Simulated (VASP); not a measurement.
A run of VASP 6.6.1 is set up as follows.

INCAR

```
  PREC = Accurate
  ENCUT = 400
  EDIFF = 1E-6
  ISMEAR = 0
  SIGMA = 0.02
  LREAL = False
  LASPH = True
  NELM = 120
  ALGO = Normal
  ISIF = 2
  LWAVE = False
  LCHARG = True
  LDIPOL = True
  IDIPOL = 3
  DIPOL = 0.5 0.5 0.500
  GGA = PE
  IVDW = 12
  LELF = True
  LVHAR = True
  LVACPOTAV = True
  NBANDS = 20
  GGA_COMPAT = False
  NELMDL = -8
```

Contents of KPOINTS:

```
regular mesh
0
Gamma
  9 9 1
```

File POSCAR:

```
SnS2
1.0
    3.5910000000      0.0000000000      0.0000000000
   -1.7955000000      3.1098972250      0.0000000000
    0.0000000000      0.0000000000     31.9155374534
S Sn
2 1
Direct
    0.0000000000      0.0000000000      0.4498820350
    0.6666666667      0.3333333333      0.5501466790
    0.3333333333      0.6666666667      0.5000147314
```

Potentials or basis: VASP PAW PBE potentials, release 64 (S, Sn_d).

Launch:

```console
$ cat potpaw_PBE.64/S/POTCAR potpaw_PBE.64/Sn_d/POTCAR > POTCAR
$ mpirun -np 1 vasp_std > vasp.out
```

**Question.** Predict the dispersion energy per atom.

**Answer.** -0.236 eV.

**Question.** Predict the ionisation potential of the upper face.

**Answer.** 6.38 eV.

**Question.** Predict the largest force.

**Answer.** 0.986 eV/Å.

Forces on the atoms (eV/Å):
```
S    0.000  0.000  0.986
S    0.000  0.000 -0.986
Sn   0.000  0.000  0.000
```

Run time: the PBE+D3(BJ) single point behind this (3 atoms in its input) took 40 s (wall time) on one MPI rank of Intel Xeon 6975P-C (Granite Rapids). The host was shared with other jobs, which can slow a run.
